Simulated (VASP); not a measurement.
Input of a VASP 6.6.1 run:

The input INCAR:

```
SYSTEM = Cd8S9
  PREC = Accurate
  ENCUT = 470
  EDIFF = 1E-6
  ISMEAR = -1
  SIGMA = 0.05
  LREAL = Auto
  LASPH = .True.
  NELM = 120
  ALGO = Normal
  ISIF = 2
  LWAVE = .False.
  LCHARG = .False.
  GGA = PE
  IVDW = 12
  NBANDS = 121
  GGA_COMPAT = .False.
```

File KPOINTS:

```
regular mesh
0
Gamma
  2 2 2
  0 0 0
```

File POSCAR:

```
Cd8S9
1.0
   -4.1348000000     -7.1616840000      0.0000000000
    6.2022000000     -3.5808420000      0.0000000000
    0.0000000000      0.0000000000      6.7490000000
Cd S
8 9
Direct
    0.4549398971      0.3757675480      0.0336197955
    0.4673075454      0.6186229465      0.5736998074
    0.1879777770      0.8574135810      0.0321380945
    0.2659214327      0.1472432266      0.4296340199
    0.0251375297      0.2658796327     -0.1209808861
   -0.0556422539      0.6465496773      0.4044302860
    0.7359724161      0.9358128964      0.0618610164
    0.8165255625      0.1988923117      0.5521262409
    0.5547930152      0.3450159878      0.4046673581
    0.4474635483      0.7186598754      0.9305526745
    0.2174398441      0.7754780993      0.4114239147
    0.2985573263      0.1302561725      0.8512224033
    0.0282408497      0.3148834712      0.2882352941
    0.0146414107      0.5983907815      0.7538894651
    0.7162070552      0.8715412163      0.4431915839
    0.7259037648      0.2434082884      0.9188324196
    0.8134489749      0.6283816744      0.9251000148
```

Potentials or basis: VASP PAW PBE potentials, release 64 (Cd_sv_GW, S).

Run with:

```bash
$ cat potpaw_PBE.64/Cd_sv_GW/POTCAR potpaw_PBE.64/S/POTCAR > POTCAR
$ mpirun -np 1 vasp_std > vasp.out
```

(1) What does it give for the band gap on the k mesh?

(2) Estimate the dispersion energy per atom.

## Answers

(1) 0.16 eV.

(2) -0.322 eV.

Caveat: the k points lie up to 0.47 Å⁻¹ apart.

Time and hardware: the PBE+D3(BJ) single point behind this (17 atoms in its input) needed 11 min (wall time) on one MPI rank of Intel Xeon Platinum 8259CL (Skylake/Cascade Lake). The host was shared, so the time is rough.
